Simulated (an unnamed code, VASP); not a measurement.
## B in VASP and in the unnamed code

```xyz
1
Lattice="0.0000 1.4175 1.4175 1.4175 0.0000 1.4175 1.4175 1.4175 0.0000" Properties=species:S:1:pos:R:3 pbc="T T T"
B     0.0000    0.0000    0.0000
```

Alike in both runs: task single point; functional LDA; k mesh 19 × 19 × 19; occupations fermi-dirac, width 0.1 eV; non-collinear spin, spin-orbit coupling.

```csv
,VASP,unnamed code
version,VASP 6.6.1,unnamed code
potentials or method,"VASP PAW LDA potentials, release 64 (B), cutoff 520 eV","plane waves (420 eV) with PAW, fully relativistic with spin-orbit coupling"
valence electrons in the cell,3,3
```

|  | VASP | unnamed code | unnamed code less VASP |
| --- | --- | --- | --- |
| net moment per atom (μB) | 0.00 | 0.00 | 0.000 |

LDA's correlation is that of Perdew and Zunger in VASP and of Perdew and Wang (1992) in the unnamed code.

Run times:

- unnamed code: 0.93 s of wall time on 2 threads of an Arm Neoverse V1.

Each run was timed once on a shared host, so it is rough. A run may also have computed things that aren't shown. The unnamed code was a development build. These times show the scale of the cost.
